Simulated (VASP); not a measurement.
# Mn3Si (R-3m) in VASP: single point with PBE

Aim: the single point of Mn3Si with PBE.

Everything below comes from runs of VASP 6.6.1. Logs are shortened: lines on timing, memory, paths and dates and some standing lists are left out, and cuts for length are marked.

**1. The cell of the first run**

Symmetry: R-3m, No. 166, trigonal system. Conventional cell: a = 4.012 Å, b = 4.012 Å, c = 13.684 Å, α = 90.00°, β = 90.00°, γ = 120.00°. Mn (site symmetry 2/m) has 4 Mn at 2.01 Å and 2 Si at 2.56 Å within 2.7 Å. Si (site symmetry -3m) has 6 Mn at 2.56 Å within 3.4 Å.

The cell was generated, and may not be a known phase.

**2. Single point, PBE, collinear spin, ferromagnetic start**

INCAR

```
  ALGO = Normal
  EDIFF = 1E-6
  ENCUT = 680
  GGA = PE
  GGA_COMPAT = F
  ISIF = 2
  ISMEAR = 0
  ISPIN = 2
  LASPH = T
  LCHARG = F
  LMAXMIX = 4
  LORBIT = 11
  LREAL = F
  LWAVE = F
  MAGMOM = 4 4 4 0
  NBANDS = 36
  NELM = 200
  PREC = Accurate
  SIGMA = 0.1
```

KPOINTS

```
k-points
0
Gamma
  6 6 6
```

POSCAR

```
Mn3Si
1.0
    2.0059941600      1.1581612700      4.5612507000
   -2.0059941600      1.1581612700      4.5612507000
    0.0000000000     -2.3163225400      4.5612507000
Mn Si
3 1
Direct
    0.5000000000      0.5000000000      0.0000000000
    0.0000000000      0.5000000000      0.5000000000
    0.5000000000      0.0000000000      0.5000000000
    0.5000000000      0.5000000000      0.5000000000
```

Potentials or basis: VASP PAW PBE potentials, release 64 (Mn_sv, Si).

Command:

```sh
$ cat potpaw_PBE.64/Mn_sv/POTCAR potpaw_PBE.64/Si/POTCAR > POTCAR
$ mpirun -np 1 vasp_std > vasp.out
```

OUTCAR:

```text
EDIFF = 1E-6
   ENCUT = 680
   GGA = PE
   ISIF = 2
   ISMEAR = 0
   ISPIN = 2
   LASPH = T
   LORBIT = 11
   LREAL = F
   NELM = 200
   PREC = Accurate

 ion  position               nearest neighbor table
   1  0.500  0.500  0.000-   2 2.01   3 2.01   3 2.01   2 2.01   4 2.56   4 2.56
   2  0.000  0.500  0.500-   3 2.01   3 2.01   1 2.01   1 2.01   4 2.56   4 2.56
   3  0.500  0.000  0.500-   2 2.01   2 2.01   1 2.01   1 2.01   4 2.56   4 2.56
   4  0.500  0.500  0.500-   2 2.56   3 2.56   3 2.56   2 2.56   1 2.56   1 2.56

  LATTYP: Found a trigonal (rhomboedric) cell.
 ALAT       =     5.1156972199
 COS(alpha) =     0.6924755427

  Lattice vectors:

 A1 = (   2.0059941600,   1.1581612700,   4.5612507000)
 A2 = (  -2.0059941600,   1.1581612700,   4.5612507000)
 A3 = (   0.0000000000,  -2.3163225400,   4.5612507000)

Analysis of symmetry for initial positions (statically):
=====================================================================
 Subroutine PRICEL returns:
 Original cell was already a primitive cell.

 Routine SETGRP: Setting up the symmetry group for a
 trigonal (rhombohedral) supercell.

 Subroutine GETGRP returns: Found 12 space group operations
 (whereof 12 operations were pure point group operations)
 out of a pool of 12 trial point group operations.

The static configuration has the point symmetry D_3d.

Analysis of symmetry for dynamics (positions and initial velocities):
=====================================================================
 Subroutine PRICEL returns:
 Original cell was already a primitive cell.

 Routine SETGRP: Setting up the symmetry group for a
 trigonal (rhombohedral) supercell.

 Subroutine GETGRP returns: Found 12 space group operations
 (whereof 12 operations were pure point group operations)
 out of a pool of 12 trial point group operations.

The dynamic configuration has the point symmetry D_3d.

Analysis of structural, dynamic, and magnetic symmetry:
=====================================================================
 Subroutine PRICEL returns:
 Original cell was already a primitive cell.

 Routine SETGRP: Setting up the symmetry group for a
 trigonal (rhombohedral) supercell.

 Subroutine GETGRP returns: Found 12 space group operations
 (whereof 12 operations were pure point group operations)
 out of a pool of 12 trial point group operations.

The overall configuration has the point symmetry D_3d.

 Subroutine INISYM returns: Found 12 space group operations
 (whereof 12 operations are pure point group operations),
 and found     1 'primitive' translations

----------------------------------------------------------------------------------------

                                     Primitive cell

  volume of cell :      63.5820

  direct lattice vectors                    reciprocal lattice vectors
     2.005994160  1.158161270  4.561250700     0.249252969  0.143906268  0.073079371
    -2.005994160  1.158161270  4.561250700    -0.249252969  0.143906268  0.073079371
     0.000000000 -2.316322540  4.561250700     0.000000000 -0.287812537  0.073079371

  length of vectors
     5.115697220  5.115697220  5.115697221     0.296945536  0.296945536  0.296945535

  position of ions in fractional coordinates (direct lattice)
     0.500000000  0.500000000  1.000000000
     1.000000000  0.500000000  0.500000000
     0.500000000  1.000000000  0.500000000
     0.500000000  0.500000000  0.500000000

  ion indices of the primitive-cell ions
   primitive index   ion index
                 1           1
                 2           2
                 3           3
                 4           4

----------------------------------------------------------------------------------------

 KPOINTS: k-points

Automatic generation of k-mesh.
 Grid dimensions read from file:
 generate k-points for:    6    6    6

 Generating k-lattice:

  Cartesian coordinates                     Fractional coordinates (reciprocal lattice)
     0.041542161  0.023984378  0.012179895     0.166666667 -0.000000000 -0.000000000
    -0.041542161  0.023984378  0.012179895    -0.000000000  0.166666667 -0.000000000
     0.000000000 -0.047968756  0.012179895    -0.000000000 -0.000000000  0.166666667

  Length of vectors
     0.049490923  0.049490923  0.049490923

  Shift w.r.t. Gamma in fractional coordinates (k-lattice)
     0.000000000  0.000000000  0.000000000

 Subroutine IBZKPT returns following result:
 ===========================================

 Found     32 irreducible k-points:

 Following reciprocal coordinates:
            Coordinates               Weight
  0.000000  0.000000  0.000000      1.000000
  0.166667 -0.000000  0.000000      6.000000
  0.333333 -0.000000  0.000000      6.000000
  0.500000  0.000000  0.000000      3.000000
  0.166667  0.166667  0.000000      6.000000
  0.333333  0.166667 -0.000000     12.000000
[... 16 lines left out ...]
  0.500000  0.500000  0.166667      6.000000
 -0.333333  0.500000  0.166667     12.000000
 [... further k-points ...]
   k-points           NKPTS =     32   k-points in BZ     NKDIM =     32   number of bands    NBANDS=     36
   number of dos      NEDOS =    301   number of ions     NIONS =      4
   total plane-waves  NPLWV = 110592
   dimension x,y,z NGX =    48 NGY =   48 NGZ =   48
   dimension x,y,z NGXF=    96 NGYF=   96 NGZF=   96
   ions per type =               3   1
   NGX,Y,Z   is equivalent  to a cutoff of  15.60, 15.60, 15.60 a.u.
   NGXF,Y,Z  is equivalent  to a cutoff of  31.20, 31.20, 31.20 a.u.
 SYSTEM =  unknown system
   PREC   = accura    normal or accurate (medium, high low for compatibility)
   ISTART =      0    job   : 0-new  1-cont  2-samecut
   ICHARG =      2    charge: 1-file 2-atom 10-const
   ISPIN  =      2    spin polarized calculation?
   LNONCOLLINEAR =      F non collinear calculations
   LSORBIT =      F    spin-orbit coupling
   LASPH  =      T    aspherical Exc in radial PAW
   ENCUT  =  680.0 eV  49.98 Ry    7.07 a.u.  10.88 10.88 10.88*2*pi/ulx,y,z
   NELM   =    200;   NELMIN=  2; NELMDL= -5     # of ELM steps
   EDIFF  = 0.1E-05   stopping-criterion for ELM
   LREAL  =      F    real-space projection
   EDIFFG = 0.1E-04   stopping-criterion for IOM
   NSW    =      0    number of steps for IOM
   IBRION =     -1    ionic relax: 0-MD 1-quasi-New 2-CG
   NFREE  =      0    steps in history (QN), initial steepest desc. (CG)
   ISIF   =      2    stress and relaxation
   ISYM   =      2    0-nonsym 1-usesym 2-fastsym
   POTIM  = 0.5000    time-step for ionic-motion
   TEBEG  =    0.0;   TEEND  =   0.0 temperature during run
   PSTRESS=    0.0 pullay stress
   NELECT =      49.0000    total number of electrons
   NUPDOWN=      -1.0000    fix difference up-down
   EMIN   =  10.00;   EMAX   =-10.00  energy-range for DOS
   EFERMI =   0.00;   METHOD = LEGACY
   ISMEAR =     0;   SIGMA  =   0.10  broadening in eV -4-tet -1-fermi 0-gaus
   EFERMI_NEDOS =   21; number of points for ismear=-14 and -15
   IALGO  =     38    algorithm
   IMIX   =      4    mixing-type and parameters
     AMIX     =   0.40;   BMIX     =  1.00
     AMIX_MAG =   1.60;   BMIX_MAG =  1.00
  volume/ion in A,a.u.               =      15.90       107.27
  Fermi-wavevector in a.u.,A,eV,Ry     =   1.500936  2.836358 30.651333  2.252809
  Thomas-Fermi vector in A             =   2.612372
   LORBIT       =     11    0 simple, 1 ext, 2 COOP (PROOUT), +10 PAW based schemes
   GGA     = PE    functional components
   LHFCALC =     F    Hartree Fock is set to
   AEXX    =    0.0000 exact exchange contribution
   IVDW    =     0    specifies the selected vdW correction
   LEPSILON=     F    determine dielectric tensor
   LRPA    =     F    only Hartree local field effects (RPA)
 spin polarized calculation
 Gauss-broadening in eV      SIGMA  =   0.10
  energy-cutoff  :      680.00
  volume of cell :       63.58
 maximum number of plane-waves:      2591
 NGX is ok and might be reduce to    48
   NGX = 21   NGY = 21   NGZ = 21

 number of electron      49.0000000 magnetization      12.0000000

 number of electron      48.9999997 magnetization       0.0026776

 Free energy of the ion-electron system (eV)
  ---------------------------------------------------
  ext. energy  EPLUGINS =         0.00000000
  ---------------------------------------------------
  free energy    TOTEN  =       -26.22613273 eV

  energy without entropy =      -26.20171363  energy(sigma->0) =      -26.21392318

 E-fermi :   8.0966     XC(G=0): -11.0622

 val. band max:        8.0704195710   @ k =   0.5000   0.3333   0.0000
 cond. band min:       8.0984575675   @ k =   0.5000   0.5000   0.0000
 fundamental gap:      0.0280379965
 Fermi energy:         8.0965882194

 spin component 1

 k-point     1 :       0.0000    0.0000    0.0000
  band No.  band energies     occupation
      1     -71.6822      1.00000
      2     -70.9279      1.00000
      3     -70.9279      1.00000
      4     -42.3001      1.00000
      5     -40.7640      1.00000
      6     -40.7640      1.00000
[... 28 lines left out ...]
     35      15.9190      0.00000
     36      15.9190      0.00000
[... 866 lines left out ...]
      6     -40.1093      1.00000
[... 28 lines left out ...]
     35      16.6394      0.00000
     36      17.0261      0.00000

 [... further k-points ...]

 spin component 2

 k-point     1 :       0.0000    0.0000    0.0000
  band No.  band energies     occupation
      1     -71.6813      1.00000
      2     -70.9270      1.00000
      3     -70.9270      1.00000
      4     -42.2992      1.00000
      5     -40.7630      1.00000
      6     -40.7630      1.00000
[... 28 lines left out ...]
     35      15.9194      0.00000
     36      15.9194      0.00000
[... 866 lines left out ...]
      6     -40.1084      1.00000
[... 28 lines left out ...]
     35      16.6396      0.00000
     36      17.0264      0.00000

 [... further k-points ...]

------------------------ aborting loop because EDIFF is reached ----------------------------------------

  FORCE on cell =-STRESS in cart. coord.  units (eV):
  Direction    XX          YY          ZZ          XY          YZ          ZX
  --------------------------------------------------------------------------------------
  -------------------------------------------------------------------------------------
  Total       15.8371695     15.8371695     -8.2146790      0.0000000      0.0000000      0.0000000
  in kB      399.0747516    399.0747527   -206.9985411      0.0000000      0.0000000      0.0000000
  external PRESSURE =     197.0503211 kB  Pullay stress =       0.0000000 kB

 VOLUME and BASIS-vectors are now :
 -----------------------------------------------------------------------------
  energy-cutoff  :      680.00
  volume of cell :       63.58
      direct lattice vectors                 reciprocal lattice vectors
     2.005994160  1.158161270  4.561250700     0.249252969  0.143906268  0.073079371
    -2.005994160  1.158161270  4.561250700    -0.249252969  0.143906268  0.073079371
     0.000000000 -2.316322540  4.561250700     0.000000000 -0.287812537  0.073079371

 POSITION                                       TOTAL-FORCE (eV/Angst)
 -----------------------------------------------------------------------------------
      0.00000      1.15816      4.56125        -0.000000     -0.000000      0.000000
     -1.00300     -0.57908      4.56125         0.000000      0.000000      0.000000
      1.00300     -0.57908      4.56125         0.000000     -0.000000     -0.000000
      0.00000      0.00000      6.84188         0.000000     -0.000000      0.000000
 -----------------------------------------------------------------------------------
    total drift:                                0.000000      0.000000     -0.000000

  FREE ENERGIE OF THE ION-ELECTRON SYSTEM (eV)
  ---------------------------------------------------
  free  energy   TOTEN  =       -26.2261327267 eV

  energy  without entropy=      -26.2017136309  energy(sigma->0) =      -26.21392318

 total charge

# of ion       s       p       d       tot
------------------------------------------
    1        2.294   6.069   5.032  13.396
    2        2.294   6.069   5.032  13.396
    3        2.294   6.069   5.032  13.396
    4        0.789   0.754   0.000   1.543
--------------------------------------------------
tot          7.671  18.963  15.097  41.730

 magnetization (x)

# of ion       s       p       d       tot
------------------------------------------
    1        0.000   0.000   0.001   0.001
    2        0.000   0.000   0.001   0.001
    3        0.000   0.000   0.001   0.001
    4       -0.000  -0.000   0.000  -0.000
--------------------------------------------------
tot          0.000  -0.000   0.002   0.002
```

Run time: 5.7 min. Hardware: 1 thread of Intel Xeon Platinum 8488C (Sapphire Rapids), shared host; peak memory 0.48 GiB.

Results:

```
Free energy                                           : -26.2261 eV
Pressure                                              : 19.7 GPa
Net moment                                            : 0.00 μB per cell
Valence electrons inside the program's atomic spheres : Mn 13.40; Si 1.54
```

Caveat: atoms lie so close that the PAW spheres overlap strongly, which falsifies energies and pressures; the stress differs along the axes, from -21 to 40 GPa; the moments typed at the start vanished in this run.
